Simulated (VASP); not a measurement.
# Al15CdP16 (a cell with a defect) in VASP: single point with PBEsol

Aim: the single point of Al15CdP16 (a cell with a defect) with PBEsol.

Everything below comes from runs of VASP 6.6.1. Logs are shortened: lines on timing, memory, paths and dates and some standing lists are left out, and cuts for length are marked.

**1. The cell of the first run**

The cell holds a defect, 64 atoms: a = 10.940 Å, b = 10.940 Å, c = 10.940 Å, α = 90.00°, β = 90.00°, γ = 90.00°.

**2. Single point, PBEsol**

Contents of INCAR:

```
PREC = Accurate
ENCUT = 400
EDIFF = 1E-6
ISMEAR = -1
SIGMA = 0.05
LREAL = Auto
LASPH = True
NELM = 120
ALGO = Normal
ISIF = 2
LWAVE = False
LCHARG = False
GGA = PS
NBANDS = 175
ISYM = 0
GGA_COMPAT = False
```

Contents of KPOINTS:

```
Automatic mesh
0
Gamma
  1 1 1
  0.25 0.25 0.25
```

Contents of POSCAR:

```
Al15CdP16
1.0
   10.9400000000      0.0000000000      0.0000000000
    0.0000000000     10.9400000000      0.0000000000
    0.0000000000      0.0000000000     10.9400000000
Al Cd P
30 2 32
Direct
    0.0011660000      0.0012390000      0.9996850000
    0.9991970000      0.9991880000      0.4998440000
    0.9996960000      0.5021450000      0.9999490000
    0.9980040000      0.5023960000      0.4981010000
    0.5020560000      0.9997360000      0.9999970000
    0.5023610000      0.9980460000      0.4981430000
    0.4997300000      0.4997730000      0.0006560000
    0.2508730000      0.2508960000      0.0003400000
    0.2510750000      0.7502600000      0.9993370000
    0.2474150000      0.7530850000      0.4985420000
    0.7502530000      0.2511130000      0.9993420000
    0.7530630000      0.2474050000      0.4985450000
    0.7498200000      0.7498470000      0.0004520000
    0.7498000000      0.7498240000      0.5029820000
    0.2505010000      0.9985330000      0.2474610000
    0.2534880000      0.9995200000      0.7502010000
    0.2469120000      0.5012680000      0.2470100000
    0.2503880000      0.5053880000      0.7524780000
    0.7506810000      0.9990410000      0.2504900000
    0.7507150000      0.0000580000      0.7493250000
    0.7499550000      0.4991120000      0.2504240000
    0.7516420000      0.5016110000      0.7513570000
    0.9985240000      0.2506270000      0.2475290000
    0.9995950000      0.2536290000      0.7501090000
    0.9989740000      0.7507870000      0.2504240000
    0.0000290000      0.7507620000      0.7493050000
    0.5012050000      0.2470720000      0.2470060000
    0.5053050000      0.2503100000      0.7525420000
    0.4990230000      0.7500380000      0.2503990000
    0.5016470000      0.7517630000      0.7513660000
    0.5023280000      0.5024600000      0.4975420000
    0.2498680000      0.2497800000      0.4951000000
    0.1256720000      0.1257570000      0.1245060000
    0.1180380000      0.1180380000      0.6335660000
    0.1229540000      0.6276690000      0.1229280000
    0.1244110000      0.6258140000      0.6243020000
    0.6276090000      0.1229930000      0.1229500000
    0.6257900000      0.1244260000      0.6242960000
    0.6244020000      0.6244620000      0.1261500000
    0.6305570000      0.6305970000      0.6338670000
    0.3750210000      0.3751280000      0.1258850000
    0.3689010000      0.3688540000      0.6413100000
    0.3751460000      0.8743370000      0.1227590000
    0.3760790000      0.8745330000      0.6241800000
    0.8743080000      0.3752090000      0.1227720000
    0.8744590000      0.3761260000      0.6241720000
    0.8753580000      0.8754460000      0.1240380000
    0.8755180000      0.8755380000      0.6252270000
    0.3813530000      0.1153490000      0.3677240000
    0.3758750000      0.1250360000      0.8763750000
    0.3643430000      0.6299650000      0.3693450000
    0.3765380000      0.6271760000      0.8768240000
    0.8772650000      0.1234490000      0.3740370000
    0.8752980000      0.1253570000      0.8749060000
    0.8723520000      0.6269960000      0.3750390000
    0.8761730000      0.6261740000      0.8759550000
    0.1154230000      0.3813020000      0.3678540000
    0.1250860000      0.3759340000      0.8763580000
    0.1234590000      0.8772510000      0.3740270000
    0.1252700000      0.8752450000      0.8749960000
    0.6299450000      0.3643620000      0.3694070000
    0.6271390000      0.3764570000      0.8768580000
    0.6269380000      0.8723390000      0.3750600000
    0.6261920000      0.8762700000      0.8760470000
```

Potentials or basis: VASP PAW PBE potentials, release 64 (Al, Cd, P).

Launch:

```
cat potpaw_PBE.64/Al/POTCAR potpaw_PBE.64/Cd/POTCAR potpaw_PBE.64/P/POTCAR > POTCAR
mpirun -np 1 vasp_std > vasp.out
```

OUTCAR:

```text
PREC = Accurate
   ENCUT = 400
   EDIFF = 1E-6
   ISMEAR = -1
   LREAL = Auto
   LASPH = True
   NELM = 120
   ISIF = 2
   GGA = PS
   ISYM = 0

 ion  position               nearest neighbor table
   1  0.001  0.001  1.000-  33 2.36  54 2.37  60 2.37  47 2.37
   2  0.999  0.999  0.500-  34 2.35  53 2.35  59 2.35  48 2.35
   3  1.000  0.502  1.000-  56 2.35  35 2.35  45 2.37  58 2.37
   4  0.998  0.502  0.498-  57 2.33  55 2.36  46 2.37  36 2.38
   5  0.502  1.000  1.000-  64 2.35  37 2.35  43 2.37  50 2.37
   6  0.502  0.998  0.498-  49 2.33  63 2.36  44 2.37  38 2.37
[... 56 lines left out ...]
  63  0.627  0.872  0.375-  14 2.36   6 2.36  29 2.37  19 2.37
  64  0.626  0.876  0.876-   5 2.35  30 2.36  13 2.37  20 2.37

IMPORTANT INFORMATION: All symmetrisations will be switched off!
NOSYMM: (Re-)initialisation of all symmetry stuff for point group C_1.

----------------------------------------------------------------------------------------

                                     Primitive cell

  volume of cell :    1309.3386

  direct lattice vectors                    reciprocal lattice vectors
    10.940000000  0.000000000  0.000000000     0.091407678  0.000000000  0.000000000
     0.000000000 10.940000000  0.000000000     0.000000000  0.091407678  0.000000000
     0.000000000  0.000000000 10.940000000     0.000000000  0.000000000  0.091407678

  length of vectors
    10.940000000 10.940000000 10.940000000     0.091407678  0.091407678  0.091407678

  position of ions in fractional coordinates (direct lattice)
     0.001166000  0.001239000  0.999685000
     0.999197000  0.999188000  0.499844000
     0.999696000  0.502145000  0.999949000
     0.998004000  0.502396000  0.498101000
     0.502056000  0.999736000  0.999997000
     0.502361000  0.998046000  0.498143000
[... 56 lines left out ...]
     0.626938000  0.872339000  0.375060000
     0.626192000  0.876270000  0.876047000

  ion indices of the primitive-cell ions
   primitive index   ion index
                 1           1
                 2           2
                 3           3
                 4           4
                 5           5
                 6           6
[... 56 lines left out ...]
                63          63
                64          64

----------------------------------------------------------------------------------------

 KPOINTS: Automatic mesh

Automatic generation of k-mesh.
 Grid dimensions read from file:
 generate k-points for:    1    1    1

 Generating k-lattice:

  Cartesian coordinates                     Fractional coordinates (reciprocal lattice)
     0.091407678  0.000000000  0.000000000     1.000000000  0.000000000  0.000000000
     0.000000000  0.091407678  0.000000000     0.000000000  1.000000000  0.000000000
     0.000000000  0.000000000  0.091407678     0.000000000  0.000000000  1.000000000

  Length of vectors
     0.091407678  0.091407678  0.091407678

  Shift w.r.t. Gamma in fractional coordinates (k-lattice)
     0.250000000  0.250000000  0.250000000

 Subroutine IBZKPT returns following result:
 ===========================================

 Found      4 irreducible k-points:

 Following reciprocal coordinates:
            Coordinates               Weight
  0.250000  0.250000  0.250000      2.000000
 -0.250000  0.250000  0.250000      2.000000
 -0.250000 -0.250000  0.250000      2.000000
  0.250000 -0.250000  0.250000      2.000000
   k-points           NKPTS =      4   k-points in BZ     NKDIM =      4   number of bands    NBANDS=    175
   number of dos      NEDOS =    301   number of ions     NIONS =     64
   total plane-waves  NPLWV = 373248
   dimension x,y,z NGX =    72 NGY =   72 NGZ =   72
   dimension x,y,z NGXF=   144 NGYF=  144 NGZF=  144
   ions per type =              30   2  32
   NGX,Y,Z   is equivalent  to a cutoff of  10.94, 10.94, 10.94 a.u.
   NGXF,Y,Z  is equivalent  to a cutoff of  21.88, 21.88, 21.88 a.u.
 SYSTEM =  unknown system
   PREC   = accura    normal or accurate (medium, high low for compatibility)
   ISTART =      0    job   : 0-new  1-cont  2-samecut
   ICHARG =      2    charge: 1-file 2-atom 10-const
   ISPIN  =      1    spin polarized calculation?
   LNONCOLLINEAR =      F non collinear calculations
   LSORBIT =      F    spin-orbit coupling
   LASPH  =      T    aspherical Exc in radial PAW
   ENCUT  =  400.0 eV  29.40 Ry    5.42 a.u.  17.84 17.84 17.84*2*pi/ulx,y,z
   NELM   =    120;   NELMIN=  2; NELMDL= -5     # of ELM steps
   EDIFF  = 0.1E-05   stopping-criterion for ELM
   LREAL  =      T    real-space projection
   EDIFFG = 0.1E-04   stopping-criterion for IOM
   NSW    =      0    number of steps for IOM
   IBRION =     -1    ionic relax: 0-MD 1-quasi-New 2-CG
   NFREE  =      0    steps in history (QN), initial steepest desc. (CG)
   ISIF   =      2    stress and relaxation
   ISYM   =      0    0-nonsym 1-usesym 2-fastsym
   POTIM  = 0.5000    time-step for ionic-motion
   TEBEG  =    0.0;   TEEND  =   0.0 temperature during run
   PSTRESS=    0.0 pullay stress
   NELECT =     274.0000    total number of electrons
   NUPDOWN=      -1.0000    fix difference up-down
   EMIN   =  10.00;   EMAX   =-10.00  energy-range for DOS
   EFERMI =   0.00;   METHOD = LEGACY
   ISMEAR =    -1;   SIGMA  =   0.05  broadening in eV -4-tet -1-fermi 0-gaus
   EFERMI_NEDOS =   21; number of points for ismear=-14 and -15
   IALGO  =     38    algorithm
   IMIX   =      4    mixing-type and parameters
     AMIX     =   0.40;   BMIX     =  1.00
     AMIX_MAG =   1.60;   BMIX_MAG =  1.00
  volume/ion in A,a.u.               =      20.46       138.06
  Fermi-wavevector in a.u.,A,eV,Ry     =   0.971944  1.836707 12.853073  0.944674
  Thomas-Fermi vector in A             =   2.102202
   LORBIT       =      0    0 simple, 1 ext, 2 COOP (PROOUT), +10 PAW based schemes
   GGA     = PS    functional components
   LHFCALC =     F    Hartree Fock is set to
   AEXX    =    0.0000 exact exchange contribution
   IVDW    =     0    specifies the selected vdW correction
   LEPSILON=     F    determine dielectric tensor
   LRPA    =     F    only Hartree local field effects (RPA)
 non-spin polarized calculation
  energy-cutoff  :      400.00
  volume of cell :     1309.34
 maximum number of plane-waves:     23790
   NGX = 35   NGY = 35   NGZ = 35

 number of electron     274.0000043 magnetization

 Free energy of the ion-electron system (eV)
  ---------------------------------------------------
  ext. energy  EPLUGINS =         0.00000000
  ---------------------------------------------------
  free energy    TOTEN  =      -341.97799828 eV

  energy without entropy =     -341.87733252  energy(sigma->0) =     -341.92766540

 E-fermi :   4.4842     XC(G=0):  -9.4127

 val. band max:        4.4423300072   @ k =   0.2500  -0.2500   0.2500
 cond. band min:       4.5597785954   @ k =   0.2500   0.2500   0.2500
 fundamental gap:      0.1174485882
 Fermi energy:         4.4841752284

 k-point     1 :       0.2500    0.2500    0.2500
  band No.  band energies     occupation
      1      -6.9754      2.00000
      2      -6.5578      2.00000
      3      -6.5520      2.00000
      4      -6.4894      2.00000
      5      -6.1678      2.00000
      6      -6.1598      2.00000
[... 141 lines left out ...]
    148       7.5377      0.00000
    149       7.6065      0.00000

 k-point     2 :      -0.2500    0.2500    0.2500
  band No.  band energies     occupation
      1      -6.9754      2.00000
      2      -6.5727      2.00000
      3      -6.5326      2.00000
      4      -6.4928      2.00000
      5      -6.1810      2.00000
      6      -6.1421      2.00000
[... 141 lines left out ...]
    148       7.5121      0.00000
    149       7.5937      0.00000

 k-point     3 :      -0.2500   -0.2500    0.2500
  band No.  band energies     occupation
      1      -6.9754      2.00000
      2      -6.5692      2.00000
      3      -6.5517      2.00000
      4      -6.4732      2.00000
      5      -6.1781      2.00000
      6      -6.1605      2.00000
[... 141 lines left out ...]
    148       7.5223      0.00000
    149       7.6050      0.00000

 k-point     4 :       0.2500   -0.2500    0.2500
  band No.  band energies     occupation
      1      -6.9754      2.00000
      2      -6.5726      2.00000
      3      -6.5327      2.00000
      4      -6.4930      2.00000
      5      -6.1809      2.00000
      6      -6.1420      2.00000
[... 141 lines left out ...]
    148       7.5123      0.00000
    149       7.5934      0.00000
 [bands above 149 left out]

------------------------ aborting loop because EDIFF is reached ----------------------------------------

  FORCE on cell =-STRESS in cart. coord.  units (eV):
  Direction    XX          YY          ZZ          XY          YZ          ZX
  --------------------------------------------------------------------------------------
  -------------------------------------------------------------------------------------
  Total        7.9782118      7.9899154      9.1465461     -3.6916158      2.7935454      2.8824504
  in kB        9.7625703      9.7768915     11.1922073     -4.5172602      3.4183328      3.5271218
  external PRESSURE =      10.2438897 kB  Pullay stress =       0.0000000 kB

 VOLUME and BASIS-vectors are now :
 -----------------------------------------------------------------------------
  energy-cutoff  :      400.00
  volume of cell :     1309.34
      direct lattice vectors                 reciprocal lattice vectors
    10.940000000  0.000000000  0.000000000     0.091407678  0.000000000  0.000000000
     0.000000000 10.940000000  0.000000000     0.000000000  0.091407678  0.000000000
     0.000000000  0.000000000 10.940000000     0.000000000  0.000000000  0.091407678

 POSITION                                       TOTAL-FORCE (eV/Angst)
 -----------------------------------------------------------------------------------
      0.01276      0.01355     10.93655        -0.023489     -0.023201     -0.020609
     10.93122     10.93112      5.46829         0.089948      0.090089     -0.084704
     10.93667      5.49347     10.93944         0.024211     -0.169910      0.039417
     10.91816      5.49621      5.44922         0.000621     -0.023870      0.064569
      5.49249     10.93711     10.93997        -0.166402      0.024603      0.039439
      5.49583     10.91862      5.44968        -0.022673     -0.001024      0.060682
[... 56 lines left out ...]
      6.85870      9.54339      4.10316        -0.001365     -0.000695      0.005520
      6.85054      9.58639      9.58395         0.066731     -0.025547     -0.047869
 -----------------------------------------------------------------------------------
    total drift:                                0.003202      0.001855     -0.009830

  FREE ENERGIE OF THE ION-ELECTRON SYSTEM (eV)
  ---------------------------------------------------
  free  energy   TOTEN  =      -341.9779982766 eV

  energy  without entropy=     -341.8773325235  energy(sigma->0) =     -341.92766540
```

Run time: 11 min. Hardware: 1 thread of Intel Xeon Platinum 8375C at 2.90GHz (Ice Lake), shared host; peak memory 0.95 GiB.

What came out:

```yaml
Free_energy: -341.9780 eV
Pressure: 1.0 GPa
Largest_force: 0.510 eV/Å
Band_gap_on_the_k_mesh: zero (filled and empty bands overlap)
```

Forces in eV/Å, atoms in the order of the input:
```
Al  -0.023 -0.023 -0.021
Al   0.090  0.090 -0.085
Al   0.024 -0.170  0.039
Al   0.001 -0.024  0.065
Al  -0.166  0.025  0.039
Al  -0.023 -0.001  0.061
Al   0.002 -0.003  0.045
Al  -0.005 -0.006 -0.036
Al  -0.143  0.055  0.042
Al   0.020 -0.062  0.060
Al   0.059 -0.149  0.044
Al  -0.060  0.019  0.060
Al  -0.026 -0.028  0.050
Al   0.029  0.028 -0.190
Al  -0.018 -0.026 -0.020
Al  -0.086 -0.015  0.075
Al  -0.102 -0.050  0.001
Al  -0.127 -0.158  0.054
Al  -0.005  0.010 -0.001
Al  -0.019  0.079  0.064
Al  -0.048 -0.135  0.009
Al   0.075 -0.144  0.053
Al  -0.029 -0.022 -0.022
Al  -0.019 -0.090  0.078
Al   0.012 -0.007  0.001
Al   0.077 -0.024  0.065
Al  -0.049 -0.106  0.000
Al  -0.153 -0.125  0.052
Al  -0.132 -0.051  0.010
Al  -0.144  0.076  0.053
Cd  -0.248 -0.254  0.036
Cd  -0.136 -0.138 -0.127
P   -0.001 -0.002  0.015
P   -0.001 -0.002  0.014
P    0.039  0.026 -0.014
P    0.006  0.027 -0.026
P    0.026  0.044 -0.015
P    0.026  0.006 -0.023
P    0.031  0.032 -0.041
P    0.054  0.055  0.067
P    0.006  0.004 -0.022
P    0.356  0.359  0.072
P    0.103  0.025 -0.017
P    0.034 -0.015 -0.024
P    0.025  0.105 -0.016
P   -0.012  0.034 -0.028
P    0.013  0.014  0.001
P   -0.052 -0.050  0.065
P    0.104  0.104 -0.063
P    0.107 -0.007 -0.016
P    0.160  0.159 -0.062
P    0.083 -0.011 -0.054
P   -0.013 -0.023 -0.023
P   -0.023  0.059 -0.020
P   -0.004 -0.001  0.004
P   -0.024  0.071 -0.044
P    0.100  0.109 -0.065
P   -0.008  0.111 -0.017
P   -0.027 -0.011 -0.023
P    0.057 -0.020 -0.022
P    0.156  0.165 -0.063
P   -0.017  0.090 -0.056
P   -0.001 -0.001  0.006
P    0.067 -0.026 -0.048
```

Stress tensor (GPa, compression positive):
```
 0.98 -0.45  0.35
-0.45  0.98  0.34
 0.35  0.34  1.12
```

Levels at points of the mesh, in eV from the Fermi level:
```tsv
k point	band 135	band 136	band 137	band 138	band 139	band 140
(0.25, 0.25, 0.25)	-0.29	-0.24	-0.06	0.08	1.89	1.90
```

Caveat: the PAW data sets were made with another functional, which shifts forces and pressure a little.

The gap in the log of VASP goes by the Fermi energy; the results here count the filled bands.